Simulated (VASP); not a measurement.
Al3GaAs4, 8 atoms in the cell. Symmetry: Pmm2, No. 25, orthorhombic system. Conventional cell: a = 4.016 Å, b = 8.028 Å, c = 5.671 Å, α = 90.00°, β = 90.00°, γ = 90.00°. Within 3.2 Å of Al (site symmetry m) lie 4 As at 2.46 Å. Al (site symmetry mm2) has 4 As at 2.46 Å within 3.2 Å. Within 3.2 Å of As (site symmetry m) lie 3 Al at 2.46 Å and 1 Ga at 2.46 Å. As (site symmetry mm2) has 4 Al at 2.46 Å within 3.2 Å. Within 3.2 Å of As (site symmetry mm2) lie 2 Al at 2.46 Å and 2 Ga at 2.46 Å. Within 3.2 Å of Ga (site symmetry mm2) lie 4 As at 2.46 Å. 

```yaml
Program: VASP 6.6.1
Task: single point
Functional: PBE
Potentials_or_basis: VASP PAW PBE potentials, release 64 (Al, As, Ga_d)
Cutoff: 520 eV
k_mesh: 6 × 4 × 4
Occupations: fermi-dirac, width 0.02 eV
Spin: no spin polarisation
Dipole_correction: no
Further_INCAR_settings: ALGO = Normal; EDIFF = 1e-06; NBANDS = 31
```

Potentials or basis: VASP PAW PBE potentials, release 64 (Al, As, Ga_d).

The run is started by

```sh
$ cat potpaw_PBE.64/Al/POTCAR potpaw_PBE.64/As/POTCAR potpaw_PBE.64/Ga_d/POTCAR > POTCAR
$ mpirun -np 1 vasp_std > vasp.out
```

Hardware: 1 thread of Intel(R) Xeon(R) Platinum 8559C (Emerald Rapids), with other jobs on the host.

Question: Estimate the wall time of this run.

Answer: Run time: 2.4 min on 1 thread of Intel(R) Xeon(R) Platinum 8559C (Emerald Rapids), on a shared host, peak memory 0.37 GiB. Counts: scf iterations 14, k points 36.
